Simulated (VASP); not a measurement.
Set up this calculation in VASP 6.6.1, as the native input.

```yaml
Task: single point
Functional: r2SCAN
Potentials_or_basis: VASP PAW PBE potentials, release 64 (Lu)
Cutoff: 520 eV
k_mesh: 8 × 8 × 8
Occupations: methfessel-paxton, width 0.05 eV
Spin: no spin polarisation
Dipole_correction: no
Further_INCAR_settings: ALGO = Normal; EDIFF = 1e-06; NBANDS = 18
```

Crystal: Lu.

```
CELL_PARAMETERS angstrom
-1.79604 1.79604 1.79604
1.79604 -1.79604 1.79604
1.79604 1.79604 -1.79604
ATOMIC_POSITIONS crystal
Lu 0.00000 0.00000 0.00000
```

This isn't the form of Lu at room conditions, which is hcp.

One way to write it, as run:

POSCAR

```
Lu
1.0
   -1.7960432120      1.7960432120      1.7960432120
    1.7960432120     -1.7960432120      1.7960432120
    1.7960432120      1.7960432120     -1.7960432120
Lu
1
Direct
    0.0000000000      0.0000000000      0.0000000000
```

INCAR.step1

```
ALGO = Normal
EDIFF = 1E-4
ENCUT = 520
GGA = PE
ISMEAR = 1
LASPH = True
LCHARG = False
LREAL = False
LWAVE = True
NBANDS = 18
NELM = 80
PREC = Accurate
SIGMA = 0.05
```

INCAR.step2

```
ALGO = Normal
EDIFF = 1E-6
ENCUT = 520
ISIF = 2
ISMEAR = 1
ISTART = 1
LASPH = True
LCHARG = False
LMIXTAU = True
LREAL = False
LWAVE = False
METAGGA = R2SCAN
NBANDS = 18
NELM = 80
PREC = Accurate
SIGMA = 0.05
```

KPOINTS

```
k-points
0
Gamma
  8 8 8
```

Potentials or basis: VASP PAW PBE potentials, release 64 (Lu).

The run is started by

```console
$ cat potpaw_PBE.64/Lu/POTCAR > POTCAR
$ cp INCAR.step1 INCAR
$ mpirun -np 1 vasp_std > vasp.out
$ cp INCAR.step2 INCAR
$ mpirun -np 1 vasp_std > vasp.out
```

Results of the run:

* Pressure: 15.3 GPa
* Band gap on the k mesh: zero (an odd number of electrons rules out a gap without spin polarisation)

Caveat: the cell stands under pressure; the PAW data sets were made with another functional, which shifts forces and pressure a little; spin-orbit coupling is left out, which moves the levels of the heavy elements.

Run time: 42 s on 1 thread of Intel(R) Xeon(R) Platinum 8259CL CPU @ 2.50GHz (Skylake/Cascade Lake), on a shared host, peak memory 0.15 GiB.
